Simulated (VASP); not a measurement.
Input of a VASP 6.6.1 run:

File POSCAR:

```
VSe2
1.0
    3.3550015500      0.0000000000      0.0000000000
   -1.6775007700      2.9055165700      0.0000000000
    0.0000000000      0.0000000000      6.1339990500
V Se
1 2
Direct
    0.0000000000      0.0000000000      0.0000000000
    0.3333333333      0.6666666667      0.2500000000
    0.6666666667      0.3333333333      0.7500000000
```

The input INCAR.step1:

```
PREC = Accurate
ENCUT = 550
ISMEAR = 0
SIGMA = 0.05
LREAL = F
LASPH = T
NELM = 200
ISPIN = 2
MAGMOM = 1.47 -0.18 -0.18
LMAXMIX = 4
LDAU = T
LDAUTYPE = 2
LDAUL = 2 -1
LDAUU = 1 0
LDAUJ = 0 0
NBANDS = 24
GGA = PE
ALGO = Normal
EDIFF = 1E-5
LWAVE = T
LCHARG = F
GGA_COMPAT = F
```

File INCAR.step2:

```
PREC = Accurate
ENCUT = 550
EDIFF = 1E-6
ISMEAR = 0
SIGMA = 0.05
LREAL = F
LASPH = T
NELM = 200
ALGO = Normal
ISIF = 2
LWAVE = F
LCHARG = T
ISPIN = 2
MAGMOM = 1.47 -0.18 -0.18
LORBIT = 11
LMAXMIX = 4
LDAU = T
LDAUTYPE = 2
LDAUL = 2 -1
LDAUU = 1 0
LDAUJ = 0 0
LDAUPRINT = 1
METAGGA = R2SCAN
LMIXTAU = T
LELF = T
LVHAR = T
NBANDS = 24
ISTART = 1
GGA_COMPAT = F
```

File KPOINTS:

```
Automatic mesh
0
Gamma
  7 7 3
```

Potentials or basis: VASP PAW PBE potentials, release 64 (V_sv, Se).

Run with:

```bash
$ cat potpaw_PBE.64/V_sv/POTCAR potpaw_PBE.64/Se/POTCAR > POTCAR
$ cp INCAR.step1 INCAR
$ mpirun -np 1 vasp_std > vasp.out
$ cp INCAR.step2 INCAR
$ mpirun -np 1 vasp_std > vasp.out
```

Question: What does it give for the largest force?

Answer: 0.352 eV/Å.

Question: Estimate the site moments.

Answer: V +1.40; Se -0.17 μB.

Forces in eV/Å, atoms in the order of the input:
```
V    0.000  0.000  0.000
Se   0.000  0.000  0.352
Se   0.000  0.000 -0.352
```

Caveat: the PAW data sets were made with another functional, which shifts forces and pressure a little. The state reached can hang on the start; a lower one may exist.

Time and hardware: the r2SCAN+U single point behind this (3 atoms in its input) took 5.5 min on one MPI rank of Intel Xeon 8481C. The host was shared with other jobs.
